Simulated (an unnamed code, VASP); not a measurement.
SnS2 in VASP and in the unnamed code

```
Sn S
1.0
     3.77058    0.00000    0.00000
    -1.88529    3.26542    0.00000
     0.00000    0.00000    5.80847
Sn S
1 2
Direct
  0.00000 0.00000 0.00000
  0.33333 0.66667 0.24546
  0.66667 0.33333 0.75454
```

Change from the starting cell: epitaxial_xy strain +3.0%.

Alike in both runs: task single point; functional r2SCAN; k mesh 12 × 12 × 4; occupations fermi-dirac, width 0.02 eV; non-collinear spin, spin-orbit coupling.

```csv
,VASP,unnamed code
version,VASP 6.6.1,unnamed code
potentials or method,"VASP PAW PBE potentials, release 64 (Sn_d, S)","plane waves, PAW"
plane-wave cutoff (eV),550,500
valence electrons in the cell,26,26
```

|  | VASP | unnamed code | unnamed code less VASP |
| --- | --- | --- | --- |
| pressure (GPa) | -2.1 | -2.1 | +0.05 |
| traceless stress, the component that is largest in VASP (GPa) | 2.86 | 2.86 | 0.000 |
| rms of the force components (eV/Å) | 0.018 | 0.019 | +0.0013 |

VASP's potentials were made for PBE, not for r2SCAN. Atom by atom the forces differ by 0.001 eV/Å (rms over components).

Time and hardware:

- unnamed code: 13 s of wall time on 1 NVIDIA H100 GPU, with 2 threads of an AMD EPYC 7R13 (Zen 3).

Each time is that of a single run on a host shared with other jobs, which can slow it. A time includes anything else that the run computed. The unnamed code was a development build.
